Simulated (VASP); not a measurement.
# ScAl3N4 (I4/mmm) in VASP: single point with PBE

Aim: the single point of ScAl3N4 with PBE.

Program: VASP 6.6.1. These are calculated values, not measurements. Logs are shortened: lines on timing, memory, paths and dates and some standing lists are left out, and cuts for length are marked.

## (1) The cell of the first run

Symmetry: I4/mmm, No. 139, tetragonal system. Conventional cell: a = 6.362 Å, b = 6.362 Å, c = 5.381 Å, α = 90.00°, β = 90.00°, γ = 90.00°. Within 3.5 Å of Sc (site symmetry 4/mmm) lie 10 Al at 2.69 to 3.45 Å and 16 N at 3.27 to 3.44 Å. Al (site symmetry -4m2) has 4 N at 1.88 Å within 2.5 Å. Al (site symmetry 4/mmm) has 4 N at 1.87 Å within 2.5 Å. Within 2.5 Å of N (site symmetry m2m) lie 3 Al at 1.87 to 1.88 Å.

The cell was generated, and may not be a known phase.

## (2) Single point, PBE

File INCAR:

```
SYSTEM = ScAl3N4
PREC     = Accurate       ! precision mode
ENCUT    = 600            ! plane-wave cutoff, eV
EDIFF    = 1E-6           ! SCF threshold, eV
ISMEAR   = 0              ! smearing method
SIGMA    = 0.15           ! smearing width, eV
LREAL    = .FALSE.        ! projectors in reciprocal space
LASPH    = .TRUE.         ! aspherical terms in the spheres
NELM     = 120            ! most SCF steps
ALGO     = Normal         ! electronic algorithm
ISIF     = 2              ! what is computed and relaxed
LWAVE    = .FALSE.        ! write WAVECAR
LCHARG   = .FALSE.        ! write CHGCAR
GGA      = PE             ! functional
NBANDS   = 30             ! bands
GGA_COMPAT= .FALSE.
```

File KPOINTS:

```
regular mesh
0
G
  3 3 3
  0 0 0
```

File POSCAR:

```
ScAl3N4
1.0
   -3.1809878008      3.1809878008      2.6907410559
    3.1809878008     -3.1809878008      2.6907410559
    3.1809878008      3.1809878008     -2.6907410559
Sc Al N
1 3 4
Direct
    0.5000000000      0.5000000000      0.0000000000
    0.7500000000      0.2500000000      0.5000000000
    0.2500000000      0.7500000000      0.5000000000
    0.0000000000      0.0000000000      0.0000000000
    0.0000000000      0.2931576469      0.2931576469
    0.0000000000      0.7068423531      0.7068423531
    0.2931576469      0.0000000000      0.2931576469
    0.7068423531      0.0000000000      0.7068423531
```

Potentials or basis: VASP PAW PBE potentials, release 64 (Sc_sv, Al, N).

On the command line:

```console
$ cat potpaw_PBE.64/Sc_sv/POTCAR potpaw_PBE.64/Al/POTCAR potpaw_PBE.64/N/POTCAR > POTCAR
$ mpirun -np 1 vasp_std > vasp.out
```

OUTCAR:

```text
SYSTEM = ScAl3N4
   PREC = Accurate
   ENCUT = 600
   EDIFF = 1E-6
   ISMEAR = 0
   LREAL = .FALSE.
   LASPH = .TRUE.
   NELM = 120
   ISIF = 2
   GGA = PE

 ion  position               nearest neighbor table
   1  0.500  0.500  0.000-   4 2.69   4 2.69
   2  0.750  0.250  0.500-   5 1.88   6 1.88   7 1.88   8 1.88   3 2.69   3 2.69
   3  0.250  0.750  0.500-   5 1.88   6 1.88   7 1.88   8 1.88   2 2.69   2 2.69
   4  0.000  0.000  0.000-   5 1.87   6 1.87   7 1.87   8 1.87   1 2.69   1 2.69
   5  0.000  0.293  0.293-   4 1.87   3 1.88   2 1.88
   6  0.000  0.707  0.707-   4 1.87   3 1.88   2 1.88
   7  0.293  0.000  0.293-   4 1.87   3 1.88   2 1.88
   8  0.707  0.000  0.707-   4 1.87   3 1.88   2 1.88

  LATTYP: Found a body centered tetragonal cell.
 ALAT       =     6.3619756016
 C/A-ratio  =     0.8458822304

  Lattice vectors:

 A1 = (  -3.1809878008,   3.1809878008,   2.6907410559)
 A2 = (   3.1809878008,  -3.1809878008,   2.6907410559)
 A3 = (   3.1809878008,   3.1809878008,  -2.6907410559)

Analysis of symmetry for initial positions (statically):
=====================================================================
 Subroutine PRICEL returns:
 Original cell was already a primitive cell.

 Routine SETGRP: Setting up the symmetry group for a
 body centered tetragonal supercell.

 Subroutine GETGRP returns: Found 16 space group operations
 (whereof 16 operations were pure point group operations)
 out of a pool of 16 trial point group operations.

The static configuration has the point symmetry D_4h.

Analysis of symmetry for dynamics (positions and initial velocities):
=====================================================================
 Subroutine PRICEL returns:
 Original cell was already a primitive cell.

 Routine SETGRP: Setting up the symmetry group for a
 body centered tetragonal supercell.

 Subroutine GETGRP returns: Found 16 space group operations
 (whereof 16 operations were pure point group operations)
 out of a pool of 16 trial point group operations.

The dynamic configuration has the point symmetry D_4h.

 Subroutine INISYM returns: Found 16 space group operations
 (whereof 16 operations are pure point group operations),
 and found     1 'primitive' translations

----------------------------------------------------------------------------------------

                                     Primitive cell

  volume of cell :     108.9070

  direct lattice vectors                    reciprocal lattice vectors
    -3.180987801  3.180987801  2.690741056     0.000000000  0.157183879  0.185822415
     3.180987801 -3.180987801  2.690741056     0.157183879  0.000000000  0.185822415
     3.180987801  3.180987801 -2.690741056     0.157183879  0.157183879  0.000000000

  length of vectors
     5.241894143  5.241894143  5.241894143     0.243385993  0.243385993  0.222291573

  position of ions in fractional coordinates (direct lattice)
     0.500000000  0.500000000  0.000000000
     0.750000000  0.250000000  0.500000000
     0.250000000  0.750000000  0.500000000
     0.000000000  0.000000000  0.000000000
     0.000000000  0.293157647  0.293157647
     0.000000000  0.706842353  0.706842353
     0.293157647  0.000000000  0.293157647
     0.706842353  0.000000000  0.706842353

  ion indices of the primitive-cell ions
   primitive index   ion index
                 1           1
                 2           2
                 3           3
                 4           4
                 5           5
                 6           6
                 7           7
                 8           8

----------------------------------------------------------------------------------------

 KPOINTS: regular mesh

Automatic generation of k-mesh.
 Grid dimensions read from file:
 generate k-points for:    3    3    3

 Generating k-lattice:

  Cartesian coordinates                     Fractional coordinates (reciprocal lattice)
     0.000000000  0.052394626  0.061940805     0.333333333  0.000000000 -0.000000000
     0.052394626  0.000000000  0.061940805     0.000000000  0.333333333 -0.000000000
     0.052394626  0.052394626  0.000000000     0.000000000  0.000000000  0.333333333

  Length of vectors
     0.081128664  0.081128664  0.074097191

  Shift w.r.t. Gamma in fractional coordinates (k-lattice)
     0.000000000  0.000000000  0.000000000

 Subroutine IBZKPT returns following result:
 ===========================================

 Found      6 irreducible k-points:

 Following reciprocal coordinates:
            Coordinates               Weight
  0.000000  0.000000  0.000000      1.000000
  0.333333 -0.000000  0.000000      8.000000
  0.333333  0.333333  0.000000      8.000000
 -0.333333  0.333333  0.000000      4.000000
 -0.333333  0.333333  0.333333      4.000000
 -0.333333 -0.333333  0.333333      2.000000
   k-points           NKPTS =      6   k-points in BZ     NKDIM =      6   number of bands    NBANDS=     30
   number of dos      NEDOS =    301   number of ions     NIONS =      8
   total plane-waves  NPLWV =  74088
   dimension x,y,z NGX =    42 NGY =   42 NGZ =   42
   dimension x,y,z NGXF=    84 NGYF=   84 NGZF=   84
   ions per type =               1   3   4
   NGX,Y,Z   is equivalent  to a cutoff of  13.32, 13.32, 13.32 a.u.
   NGXF,Y,Z  is equivalent  to a cutoff of  26.64, 26.64, 26.64 a.u.
 SYSTEM =  ScAl3N4
   PREC   = accura    normal or accurate (medium, high low for compatibility)
   ISTART =      0    job   : 0-new  1-cont  2-samecut
   ICHARG =      2    charge: 1-file 2-atom 10-const
   ISPIN  =      1    spin polarized calculation?
   LNONCOLLINEAR =      F non collinear calculations
   LSORBIT =      F    spin-orbit coupling
   LASPH  =      T    aspherical Exc in radial PAW
   ENCUT  =  600.0 eV  44.10 Ry    6.64 a.u.  10.47 10.47 10.47*2*pi/ulx,y,z
   NELM   =    120;   NELMIN=  2; NELMDL= -5     # of ELM steps
   EDIFF  = 0.1E-05   stopping-criterion for ELM
   LREAL  =      F    real-space projection
   EDIFFG = 0.1E-04   stopping-criterion for IOM
   NSW    =      0    number of steps for IOM
   IBRION =     -1    ionic relax: 0-MD 1-quasi-New 2-CG
   NFREE  =      0    steps in history (QN), initial steepest desc. (CG)
   ISIF   =      2    stress and relaxation
   ISYM   =      2    0-nonsym 1-usesym 2-fastsym
   POTIM  = 0.5000    time-step for ionic-motion
   TEBEG  =    0.0;   TEEND  =   0.0 temperature during run
   PSTRESS=    0.0 pullay stress
   NELECT =      40.0000    total number of electrons
   NUPDOWN=      -1.0000    fix difference up-down
   EMIN   =  10.00;   EMAX   =-10.00  energy-range for DOS
   EFERMI =   0.00;   METHOD = LEGACY
   ISMEAR =     0;   SIGMA  =   0.15  broadening in eV -4-tet -1-fermi 0-gaus
   EFERMI_NEDOS =   21; number of points for ismear=-14 and -15
   IALGO  =     38    algorithm
   IMIX   =      4    mixing-type and parameters
     AMIX     =   0.40;   BMIX     =  1.00
     AMIX_MAG =   1.60;   BMIX_MAG =  1.00
  volume/ion in A,a.u.               =      13.61        91.87
  Fermi-wavevector in a.u.,A,eV,Ry     =   1.172401  2.215517 18.701537  1.374524
  Thomas-Fermi vector in A             =   2.308830
   LORBIT       =      0    0 simple, 1 ext, 2 COOP (PROOUT), +10 PAW based schemes
   GGA     = PE    functional components
   LHFCALC =     F    Hartree Fock is set to
   AEXX    =    0.0000 exact exchange contribution
   IVDW    =     0    specifies the selected vdW correction
   LEPSILON=     F    determine dielectric tensor
   LRPA    =     F    only Hartree local field effects (RPA)
 non-spin polarized calculation
 Gauss-broadening in eV      SIGMA  =   0.15
  energy-cutoff  :      600.00
  volume of cell :      108.91
 maximum number of plane-waves:      3667
 NGX is ok and might be reduce to    42

 number of electron      40.0000001 magnetization

 Free energy of the ion-electron system (eV)
  ---------------------------------------------------
  ext. energy  EPLUGINS =         0.00000000
  ---------------------------------------------------
  free energy    TOTEN  =       -51.90436924 eV

  energy without entropy =      -51.81084119  energy(sigma->0) =      -51.85760521

 E-fermi :   5.0594     XC(G=0):  -9.9900

 val. band max:        5.0531214636   @ k =   0.3333   0.3333   0.0000
 cond. band min:       5.1015561215   @ k =   0.3333  -0.0000   0.0000
 fundamental gap:      0.0484346579
 Fermi energy:         5.0593662703

 k-point     1 :       0.0000    0.0000    0.0000
  band No.  band energies     occupation
      1     -46.2083      2.00000
      2     -24.8695      2.00000
      3     -24.8695      2.00000
      4     -24.7194      2.00000
      5     -10.5761      2.00000
      6      -8.3283      2.00000
[... 22 lines left out ...]
     29      10.0277      0.00000
     30      12.7592      0.00000

 k-point     2 :       0.3333   -0.0000    0.0000
  band No.  band energies     occupation
      1     -46.2082      2.00000
      2     -24.8699      2.00000
      3     -24.8698      2.00000
      4     -24.7214      2.00000
      5     -10.1397      2.00000
      6      -9.0503      2.00000
[... 22 lines left out ...]
     29      10.4430      0.00000
     30      12.0047      0.00000

 k-point     3 :       0.3333    0.3333    0.0000
  band No.  band energies     occupation
      1     -46.2082      2.00000
      2     -24.8703      2.00000
      3     -24.8698      2.00000
      4     -24.7215      2.00000
      5      -9.5968      2.00000
      6      -9.5145      2.00000
[... 22 lines left out ...]
     29       9.9266      0.00000
     30      11.9732      0.00000

 k-point     4 :      -0.3333    0.3333    0.0000
  band No.  band energies     occupation
      1     -46.2083      2.00000
      2     -24.8704      2.00000
      3     -24.8694      2.00000
      4     -24.7197      2.00000
      5     -10.1789      2.00000
      6      -8.8899      2.00000
[... 22 lines left out ...]
     29      10.1063      0.00000
     30      12.7812      0.00000

 k-point     5 :      -0.3333    0.3333    0.3333
  band No.  band energies     occupation
      1     -46.2083      2.00000
      2     -24.8703      2.00000
      3     -24.8702      2.00000
      4     -24.7199      2.00000
      5      -9.8493      2.00000
      6      -9.3314      2.00000
[... 22 lines left out ...]
     29       9.9353      0.00000
     30      12.1555      0.00000

 k-point     6 :      -0.3333   -0.3333    0.3333
  band No.  band energies     occupation
      1     -46.2082      2.00000
      2     -24.8701      2.00000
      3     -24.8701      2.00000
      4     -24.7216      2.00000
      5      -9.8231      2.00000
      6      -9.2139      2.00000
[... 22 lines left out ...]
     29      10.3134      0.00000
     30      12.1496      0.00000

------------------------ aborting loop because EDIFF is reached ----------------------------------------

  FORCE on cell =-STRESS in cart. coord.  units (eV):
  Direction    XX          YY          ZZ          XY          YZ          ZX
  --------------------------------------------------------------------------------------
  -------------------------------------------------------------------------------------
  Total       -0.0997240     -0.0997240     -0.3945257      0.0000000      0.0000000     -0.0000000
  in kB       -1.4670815     -1.4670815     -5.8040343      0.0000000      0.0000000     -0.0000000
  external PRESSURE =      -2.9127325 kB  Pullay stress =       0.0000000 kB

 VOLUME and BASIS-vectors are now :
 -----------------------------------------------------------------------------
  energy-cutoff  :      600.00
  volume of cell :      108.91
      direct lattice vectors                 reciprocal lattice vectors
    -3.180987801  3.180987801  2.690741056     0.000000000  0.157183879  0.185822415
     3.180987801 -3.180987801  2.690741056     0.157183879  0.000000000  0.185822415
     3.180987801  3.180987801 -2.690741056     0.157183879  0.157183879  0.000000000

 POSITION                                       TOTAL-FORCE (eV/Angst)
 -----------------------------------------------------------------------------------
      0.00000      0.00000      2.69074        -0.000000      0.000000     -0.000000
      0.00000      3.18099      1.34537        -0.000000      0.000000     -0.000000
      3.18099      0.00000      1.34537        -0.000000      0.000000      0.000000
      0.00000      0.00000      0.00000        -0.000000      0.000000     -0.000000
      1.86506      0.00000      0.00000         0.053241      0.000000     -0.000000
      4.49691      0.00000      0.00000        -0.053241      0.000000     -0.000000
      0.00000      1.86506      0.00000        -0.000000      0.053241     -0.000000
      0.00000      4.49691      0.00000        -0.000000     -0.053241     -0.000000
 -----------------------------------------------------------------------------------
    total drift:                                0.000000      0.000000     -0.000000

  FREE ENERGIE OF THE ION-ELECTRON SYSTEM (eV)
  ---------------------------------------------------
  free  energy   TOTEN  =       -51.9043692385 eV

  energy  without entropy=      -51.8108411852  energy(sigma->0) =      -51.85760521
```

Wall time 53 s (1 thread of Intel Xeon 8481C, shared host); peak memory 0.26 GiB.

Results:

```yaml
Free_energy: -51.9044 eV
Pressure: -0.3 GPa
Largest_force: 0.053 eV/Å
Band_gap_on_the_k_mesh: zero (bands 20 and 21 overlap by 0.05 eV)
```

Forces in eV/Å, atoms in the order of the input:
```
Sc   0.000  0.000  0.000
Al   0.000  0.000  0.000
Al   0.000  0.000  0.000
Al   0.000  0.000  0.000
N    0.053  0.000  0.000
N   -0.053  0.000  0.000
N    0.000  0.053  0.000
N    0.000 -0.053  0.000
```

Caveat: the k points lie up to 0.51 Å⁻¹ apart; semilocal functionals underestimate gaps, and a narrow one can read as zero.

The gap in the log of VASP goes by the Fermi energy; the results here count the filled bands.